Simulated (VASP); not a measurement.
# Mo (Im-3m) in VASP: further runs

The runs below take Mo through single point, relaxation of cell and atoms, with PBE.

Program: VASP 6.6.1. These are calculated values, not measurements. Logs are shortened: lines on timing, memory, paths and dates and some standing lists are left out, and cuts for length are marked.

**1. The cell of the first run**

It takes space group Im-3m (No. 229, cubic). The conventional cell has a = 3.163 Å, b = 3.163 Å, c = 3.163 Å, α = 90.00°, β = 90.00°, γ = 90.00°. Within 3.6 Å of Mo (site symmetry m-3m) lie 14 Mo at 2.74 to 3.16 Å.

**2. Single point, PBE**

Input file INCAR:

```
SYSTEM = Mo
PREC = Accurate
ENCUT = 500
EDIFF = 1E-6
ISMEAR = 0
SIGMA = 0.1
LREAL = .False.
LASPH = .True.
NELM = 120
ALGO = Normal
ISIF = 2
LWAVE = .False.
LCHARG = .False.
GGA = PE
NBANDS = 13
GGA_COMPAT = .False.
```

Input file KPOINTS:

```
Automatic mesh
0
Gamma
  8 8 8
  0 0 0
```

Input file POSCAR:

```
Mo
1.0
   -1.5816278925      1.5816278925      1.5816278925
    1.5816278925     -1.5816278925      1.5816278925
    1.5816278925      1.5816278925     -1.5816278925
Mo
1
Direct
    0.0000000000      0.0000000000      0.0000000000
```

Potentials or basis: VASP PAW PBE potentials, release 64 (Mo_sv).

Run with:

```console
> cat potpaw_PBE.64/Mo_sv/POTCAR > POTCAR
> mpirun -np 1 vasp_std > vasp.out
```

OUTCAR:

```text
SYSTEM = Mo
   PREC = Accurate
   ENCUT = 500
   EDIFF = 1E-6
   ISMEAR = 0
   LREAL = .False.
   LASPH = .True.
   NELM = 120
   ISIF = 2
   GGA = PE

 ion  position               nearest neighbor table
   1  0.000  0.000  0.000-

  LATTYP: Found a body centered cubic cell.
 ALAT       =     3.1632557850

  Lattice vectors:

 A1 = (  -1.5816278925,   1.5816278925,   1.5816278925)
 A2 = (   1.5816278925,  -1.5816278925,   1.5816278925)
 A3 = (   1.5816278925,   1.5816278925,  -1.5816278925)

Analysis of symmetry for initial positions (statically):
=====================================================================
 Subroutine PRICEL returns:
 Original cell was already a primitive cell.

 Routine SETGRP: Setting up the symmetry group for a
 body centered cubic supercell.

 Subroutine GETGRP returns: Found 48 space group operations
 (whereof 48 operations were pure point group operations)
 out of a pool of 48 trial point group operations.

The static configuration has the point symmetry O_h .

Analysis of symmetry for dynamics (positions and initial velocities):
=====================================================================
 Subroutine PRICEL returns:
 Original cell was already a primitive cell.

 Routine SETGRP: Setting up the symmetry group for a
 body centered cubic supercell.

 Subroutine GETGRP returns: Found 48 space group operations
 (whereof 48 operations were pure point group operations)
 out of a pool of 48 trial point group operations.

The dynamic configuration has the point symmetry O_h .

 Subroutine INISYM returns: Found 48 space group operations
 (whereof 48 operations are pure point group operations),
 and found     1 'primitive' translations

----------------------------------------------------------------------------------------

                                     Primitive cell

  volume of cell :      15.8261

  direct lattice vectors                    reciprocal lattice vectors
    -1.581627893  1.581627893  1.581627893     0.000000000  0.316129984  0.316129984
     1.581627893 -1.581627893  1.581627893     0.316129984  0.000000000  0.316129984
     1.581627893  1.581627893 -1.581627893     0.316129984  0.316129984  0.000000000

  length of vectors
     2.739459868  2.739459868  2.739459868     0.447075311  0.447075311  0.447075311

  position of ions in fractional coordinates (direct lattice)
     0.000000000  0.000000000  0.000000000

  ion indices of the primitive-cell ions
   primitive index   ion index
                 1           1

----------------------------------------------------------------------------------------

 KPOINTS: Automatic mesh

Automatic generation of k-mesh.
 Grid dimensions read from file:
 generate k-points for:    8    8    8

 Generating k-lattice:

  Cartesian coordinates                     Fractional coordinates (reciprocal lattice)
     0.000000000  0.039516248  0.039516248     0.125000000  0.000000000  0.000000000
     0.039516248  0.000000000  0.039516248     0.000000000  0.125000000  0.000000000
     0.039516248  0.039516248  0.000000000     0.000000000  0.000000000  0.125000000

  Length of vectors
     0.055884414  0.055884414  0.055884414

  Shift w.r.t. Gamma in fractional coordinates (k-lattice)
     0.000000000  0.000000000  0.000000000

 Subroutine IBZKPT returns following result:
 ===========================================

 Found     29 irreducible k-points:

 Following reciprocal coordinates:
            Coordinates               Weight
  0.000000  0.000000  0.000000      1.000000
  0.125000  0.000000  0.000000     12.000000
  0.250000  0.000000  0.000000     12.000000
  0.375000  0.000000  0.000000     12.000000
  0.500000  0.000000  0.000000      6.000000
  0.125000  0.125000  0.000000     24.000000
[... 16 lines left out ...]
 -0.250000  0.250000  0.250000      6.000000
 -0.375000  0.375000  0.250000     24.000000
 [... further k-points ...]
   k-points           NKPTS =     29   k-points in BZ     NKDIM =     29   number of bands    NBANDS=     13
   number of dos      NEDOS =    301   number of ions     NIONS =      1
   total plane-waves  NPLWV =   8000
   dimension x,y,z NGX =    20 NGY =   20 NGZ =   20
   dimension x,y,z NGXF=    40 NGYF=   40 NGZF=   40
   ions per type =               1
   NGX,Y,Z   is equivalent  to a cutoff of  12.14, 12.14, 12.14 a.u.
   NGXF,Y,Z  is equivalent  to a cutoff of  24.27, 24.27, 24.27 a.u.
 SYSTEM =  Mo
   PREC   = accura    normal or accurate (medium, high low for compatibility)
   ISTART =      0    job   : 0-new  1-cont  2-samecut
   ICHARG =      2    charge: 1-file 2-atom 10-const
   ISPIN  =      1    spin polarized calculation?
   LNONCOLLINEAR =      F non collinear calculations
   LSORBIT =      F    spin-orbit coupling
   LASPH  =      T    aspherical Exc in radial PAW
   ENCUT  =  500.0 eV  36.75 Ry    6.06 a.u.   4.99  4.99  4.99*2*pi/ulx,y,z
   NELM   =    120;   NELMIN=  2; NELMDL= -5     # of ELM steps
   EDIFF  = 0.1E-05   stopping-criterion for ELM
   LREAL  =      F    real-space projection
   EDIFFG = 0.1E-04   stopping-criterion for IOM
   NSW    =      0    number of steps for IOM
   IBRION =     -1    ionic relax: 0-MD 1-quasi-New 2-CG
   NFREE  =      0    steps in history (QN), initial steepest desc. (CG)
   ISIF   =      2    stress and relaxation
   ISYM   =      2    0-nonsym 1-usesym 2-fastsym
   POTIM  = 0.5000    time-step for ionic-motion
   TEBEG  =    0.0;   TEEND  =   0.0 temperature during run
   PSTRESS=    0.0 pullay stress
   NELECT =      14.0000    total number of electrons
   NUPDOWN=      -1.0000    fix difference up-down
   EMIN   =  10.00;   EMAX   =-10.00  energy-range for DOS
   EFERMI =   0.00;   METHOD = LEGACY
   ISMEAR =     0;   SIGMA  =   0.10  broadening in eV -4-tet -1-fermi 0-gaus
   EFERMI_NEDOS =   21; number of points for ismear=-14 and -15
   IALGO  =     38    algorithm
   IMIX   =      4    mixing-type and parameters
     AMIX     =   0.40;   BMIX     =  1.00
     AMIX_MAG =   1.60;   BMIX_MAG =  1.00
  volume/ion in A,a.u.               =      15.83       106.80
  Fermi-wavevector in a.u.,A,eV,Ry     =   1.571544  2.969787 33.602994  2.469750
  Thomas-Fermi vector in A             =   2.673112
   LORBIT       =      0    0 simple, 1 ext, 2 COOP (PROOUT), +10 PAW based schemes
   GGA     = PE    functional components
   LHFCALC =     F    Hartree Fock is set to
   AEXX    =    0.0000 exact exchange contribution
   IVDW    =     0    specifies the selected vdW correction
   LEPSILON=     F    determine dielectric tensor
   LRPA    =     F    only Hartree local field effects (RPA)
 non-spin polarized calculation
 Gauss-broadening in eV      SIGMA  =   0.10
  energy-cutoff  :      500.00
  volume of cell :       15.83
 maximum number of plane-waves:       420
   NGX =  9   NGY =  9   NGZ =  9

 number of electron      14.0000004 magnetization

 Free energy of the ion-electron system (eV)
  ---------------------------------------------------
  ext. energy  EPLUGINS =         0.00000000
  ---------------------------------------------------
  free energy    TOTEN  =       -10.91526997 eV

  energy without entropy =      -10.91100857  energy(sigma->0) =      -10.91313927

 E-fermi :  12.2710     XC(G=0): -13.3226

 val. band max:       12.2652148785   @ k =  -0.2500   0.2500   0.1250
 cond. band min:      12.3727863573   @ k =   0.3750   0.0000   0.0000
 fundamental gap:      0.1075714788
 Fermi energy:        12.2710247247

 k-point     1 :       0.0000    0.0000    0.0000
  band No.  band energies     occupation
      1     -48.8947      2.00000
      2     -22.1883      2.00000
      3     -22.1883      2.00000
      4     -22.1883      2.00000
      5       5.2004      2.00000
      6      11.0493      2.00000
      7      11.0493      2.00000
      8      11.0493      2.00000
      9      14.0294      0.00000
     10      14.0294      0.00000
     11      27.2083      0.00000
     12      27.2083      0.00000
     13      27.2083      0.00000

 k-point     2 :       0.1250    0.0000    0.0000
  band No.  band energies     occupation
      1     -48.8586      2.00000
      2     -22.3973      2.00000
      3     -22.2532      2.00000
      4     -22.1898      2.00000
      5       5.8519      2.00000
      6      10.6925      2.00000
      7      10.9609      2.00000
      8      11.6789      2.00000
      9      13.6050      0.00000
     10      14.0477      0.00000
     11      27.6109      0.00000
     12      28.3083      0.00000
     13      28.3273      0.00000

 k-point     3 :       0.2500    0.0000    0.0000
  band No.  band energies     occupation
      1     -48.7703      2.00000
      2     -22.8837      2.00000
      3     -22.4071      2.00000
      4     -22.1936      2.00000
      5       7.1602      2.00000
      6       9.9374      2.00000
      7      10.8464      2.00000
      8      13.4255      0.00000
      9      13.5079      0.00000
     10      14.1869      0.00000
     11      27.1539      0.00000
     12      28.4359      0.00000
     13      31.2930      0.00000
[... 305 lines left out ...]
 k-point    23 :      -0.2500    0.2500    0.2500
  band No.  band energies     occupation
      1     -48.6637      2.00000
      2     -22.9092      2.00000
      3     -22.6447      2.00000
      4     -22.6447      2.00000
      5       8.6671      2.00000
      6       9.7771      2.00000
      7      11.7787      2.00000
      8      11.7787      2.00000
      9      13.2481      0.00000
     10      15.7564      0.00000
     11      27.5272      0.00000
     12      30.5298      0.00000
     13      30.8338      0.00000

 k-point    24 :      -0.3750    0.3750    0.2500
  band No.  band energies     occupation
      1     -48.5871      2.00000
      2     -23.1881      2.00000
      3     -22.8071      2.00000
      4     -22.6844      2.00000
      5       8.5172      2.00000
      6       9.0700      2.00000
      7      11.7740      2.00000
      8      12.5961      0.00000
      9      15.2265      0.00000
     10      17.3090      0.00000
     11      26.0451      0.00000
     12      28.0623      0.00000
     13      29.1546      0.00000

 [... further k-points ...]

------------------------ aborting loop because EDIFF is reached ----------------------------------------

  FORCE on cell =-STRESS in cart. coord.  units (eV):
  Direction    XX          YY          ZZ          XY          YZ          ZX
  --------------------------------------------------------------------------------------
  -------------------------------------------------------------------------------------
  Total        0.0511194      0.0511194      0.0511194      0.0000000     -0.0000000      0.0000000
  in kB        5.1751551      5.1751551      5.1751551      0.0000000     -0.0000000      0.0000000
  external PRESSURE =       5.1751551 kB  Pullay stress =       0.0000000 kB

 VOLUME and BASIS-vectors are now :
 -----------------------------------------------------------------------------
  energy-cutoff  :      500.00
  volume of cell :       15.83
      direct lattice vectors                 reciprocal lattice vectors
    -1.581627893  1.581627893  1.581627893     0.000000000  0.316129984  0.316129984
     1.581627893 -1.581627893  1.581627893     0.316129984  0.000000000  0.316129984
     1.581627893  1.581627893 -1.581627893     0.316129984  0.316129984  0.000000000

 POSITION                                       TOTAL-FORCE (eV/Angst)
 -----------------------------------------------------------------------------------
      0.00000      0.00000      0.00000         0.000000     -0.000000     -0.000000
 -----------------------------------------------------------------------------------
    total drift:                                0.000000      0.000000      0.000000

  FREE ENERGIE OF THE ION-ELECTRON SYSTEM (eV)
  ---------------------------------------------------
  free  energy   TOTEN  =       -10.9152699741 eV

  energy  without entropy=      -10.9110085660  energy(sigma->0) =      -10.91313927
```

Run time: 5.1 s. Hardware: 1 thread of Intel Xeon 8481C, shared host; peak memory 0.12 GiB.

What came out:

```yaml
Free_energy: -10.9153 eV
Pressure: 0.5 GPa
Band_gap_on_the_k_mesh: zero (bands 7 and 8 overlap by 5.25 eV)
```

Levels at points of the mesh, in eV from the Fermi level:
```tsv
k point	band 5	band 6	band 7	band 8	band 9	band 10
(0.00, 0.00, 0.00)	-7.07	-1.22	-1.22	-1.22	1.76	1.76
(0.50, 0.00, 0.00)	-5.13	-3.22	1.70	1.78	2.40	4.77
(0.50, 0.50, 0.50)	-5.22	-5.22	4.03	4.03	4.03	9.09
```

**3. Relaxation of cell and atoms, PBE**

Input file INCAR:

```
SYSTEM = Mo
PREC = Accurate ; ENCUT = 500
EDIFF = 1E-7 ; ISMEAR = 0
SIGMA = 0.1 ; LREAL = .False.
LASPH = .True. ; NELM = 120
ALGO = Normal ; ISIF = 3
LWAVE = .False. ; LCHARG = .False.
GGA = PE ; IBRION = 2
NSW = 100 ; EDIFFG = -0.002
GGA_COMPAT = .False. ; NELMIN = 4
```

Input file KPOINTS:

```
Automatic mesh
0
Gamma
  18 18 18
  0 0 0
```

POSCAR is that of step 2.

Potentials or basis: VASP PAW PBE potentials, release 64 (Mo_sv).

Run with:

```console
> cat potpaw_PBE.64/Mo_sv/POTCAR > POTCAR
> mpirun -np 1 vasp_std > vasp.out
```

It took 28 s on 1 thread of Intel Xeon 8481C, shared host; peak memory 0.15 GiB.

Results (log left out):

```
Free energy                           : -10.9350 eV
Relaxed volume                        : 15.82 Å³/atom
Relaxed cell                          : a = 2.739 Å, b = 2.739 Å, c = 2.739 Å, α = 109.47°, β = 109.47°, γ = 109.47°
Space group after relaxing (to 0.1 Å) : Im-3m (No. 229)
Energy gained by relaxing             : 0.0 meV/atom
Ionic steps                           : 3
Pressure after relaxing               : 0.0 GPa
Band gap on the k mesh                : zero (bands 7 and 8 overlap by 5.26 eV)
```

Final structure:
```
Mo
1.0
    -1.58127    1.58127    1.58127
     1.58127   -1.58127    1.58127
     1.58127    1.58127   -1.58127
Mo
1
Direct
  0.00000 0.00000 0.00000
```

Levels at points of the mesh, in eV from the Fermi level:
```
           k point  band 3  band 4  band 5  band 6  band 7  band 8  band 9  band 10  band 11
(0.00, 0.00, 0.00)  -34.59  -34.59   -7.21   -1.36   -1.36   -1.36    1.62     1.62    14.80
(0.50, 0.00, 0.00)  -35.02  -34.60   -5.27   -3.36    1.57    1.65    2.27     4.64    11.45
(0.50, 0.50, 0.50)  -35.52  -35.52   -5.37   -5.37    3.90    3.90    3.90     8.96     8.96
```

The gap in the log of VASP goes by the Fermi energy; the results here count the filled bands.